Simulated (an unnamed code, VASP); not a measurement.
Two plane-wave programs on ZrH2Br

```xyz
8
Lattice="3.5175 0.0000 0.0000 -1.7587 3.0462 0.0000 0.0000 0.0000 9.8630" Properties=species:S:1:pos:R:3 pbc="T T T"
Zr    1.7587    1.0154    7.1246
Zr    0.0000    2.0308    2.1931
H     1.7587    1.0154    2.8093
H     0.0000    0.0000    7.1627
H     0.0000    0.0000    2.2312
H     0.0000    2.0308    7.7408
Br    1.7587    1.0154    0.0754
Br    0.0000    2.0308    5.0069
```

Change from the starting cell: species swapped into the LiTiO2 type (P6_3mc, No. 186).

Alike in both runs: task single point; functional PBE; k mesh 6 × 6 × 2; occupations gaussian, width 0.1 eV; collinear spin.

```csv
,VASP,unnamed code
version,VASP 6.6.1,unnamed code
potentials or method,"VASP PAW PBE potentials, release 64 (Zr_sv, H, Br)","scalar-relativistic, plane waves, PAW"
plane-wave cutoff (eV),520,420
valence electrons in the cell,42,42
```

|  | VASP | unnamed code | unnamed code less VASP |
| --- | --- | --- | --- |
| gap on the k mesh at the Fermi level (eV) | none | none | - |
| pressure (GPa) | 0.0 | 0.0 | +0.01 |
| traceless stress, the component that is largest in VASP (GPa) | 0.14 | 0.15 | +0.013 |
| rms of the force components (eV/Å) | 0.007 | 0.006 | -0.0006 |
| net moment per atom (μB) | 0.00 | 0.00 | 0.000 |

Atom by atom the forces differ by 0.002 eV/Å (rms over components). A gap of «none» marks a metal or a gap that the smearing closes. The unnamed code's warnings: seeded moment not kept.

Time and hardware:

|  | VASP | unnamed code |
| --- | --- | --- |
| wall time | not given | 7.6 s |
| run on | 1 core | 1 thread |
| processor | Intel Xeon Platinum 8488C (Sapphire Rapids) | Intel Xeon 6975P-C (Granite Rapids) |
| launch command | `mpirun -np 1 vasp_std > vasp.out` | `dft run input.yaml --threads 1 --pin off --max-ram 2560MiB --backend cpu --events-out ev --progress --plain --runs-dir out` |

Each run was timed once on a host shared with other jobs, which can slow it. A run may also have computed things that aren't shown. The unnamed code was a development build.
